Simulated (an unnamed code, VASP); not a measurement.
# Si2W in VASP and in the unnamed code

Contents of INCAR:

```
SYSTEM = Si2W
PREC = Accurate ; ENCUT = 520
EDIFF = 1E-6 ; ISMEAR = 0
SIGMA = 0.15 ; LREAL = .FALSE.
LASPH = .TRUE. ; NELM = 80
ALGO = Normal ; ISIF = 2
LWAVE = .FALSE. ; LCHARG = .TRUE.
GGA = CA ; LELF = .TRUE.
LVHAR = .TRUE. ; NBANDS = 18
```

The input KPOINTS:

```
Automatic mesh
0
G
  20 20 20
  0 0 0
```

File POSCAR:

```
Si2W
1.0
   -1.7224399971      1.7224399971      3.7221928337
    1.7224399971     -1.7224399971      3.7221928337
    1.7224399971      1.7224399971     -3.7221928337
Si W
2 1
Direct
    0.3346644983      0.3346644983      0.0000000000
    0.6653355017      0.6653355017      0.0000000000
    0.0000000000      0.0000000000      0.0000000000
```

Input for the unnamed code:

```yaml
crystal:
  lattice:
    - [-1.7224399971, 1.7224399971, 3.7221928337]
    - [1.7224399971, -1.7224399971, 3.7221928337]
    - [1.7224399971, 1.7224399971, -3.7221928337]
  atoms:
    - { symbol: Si, position: [0.3346644983, 0.3346644983, 0.0] }
    - { symbol: Si, position: [0.6653355017, 0.6653355017, 0.0] }
    - { symbol: W, position: [0.0, 0.0, 0.0] }
basis:
  ecutwfc: 420
kpoints:
  mp_grid: { grid: [20, 20, 20] }
hamiltonian:
  xc: lda
  pseudopotentials: { kind: paw, paw: { folder: soft_1 } }
scf:
  occupations: { method: gaussian, width: 0.15 }
output:
  forces: true
  stress: true
  eigenvalues: true
```

Alike in both runs: task single point; functional LDA; k mesh 20 × 20 × 20; occupations gaussian, width 0.15 eV; no spin polarisation.

|  | VASP | unnamed code |
| --- | --- | --- |
| version | VASP 6.6.1 | unnamed code |
| potentials or method | VASP PAW LDA potentials, release 64 (Si, W_sv), cutoff 520 eV | scalar-relativistic, plane waves, PAW |
| valence electrons in the cell | 22 | 22 |

VASP gave:

```
gap on the k mesh at the Fermi level (eV)                     : none
pressure (GPa)                                                : -15.7
traceless stress, the component that is largest in VASP (GPa) : 28.51
rms of the force components (eV/Å)                            : 0.107
```

**Question.** Which values does the unnamed code return?

**Answer.** gap on the k mesh at the Fermi level (eV): none; pressure (GPa): -16.1; traceless stress, the component that is largest in VASP (GPa): 28.36; rms of the force components (eV/Å): 0.104.

LDA's correlation is that of Perdew and Zunger in VASP and of Perdew and Wang (1992) in the unnamed code. Atom by atom the forces differ by 0.003 eV/Å (rms over components). A gap of «none» marks a metal or a gap that the smearing closes.

Neither program's run includes spin-orbit coupling.

Cost of the runs:

- unnamed code: 25 s of wall time on 2 threads of an Arm Neoverse N1, started by `dft run input.yaml --threads 2 --pin off --max-ram 4096MiB --backend cpu --events-out ev --progress --plain --runs-dir out`.

Each run was timed once on a host shared with other jobs, which can slow it. A run may also have computed things that aren't shown. The unnamed code was a development build. These times show the scale of the cost.
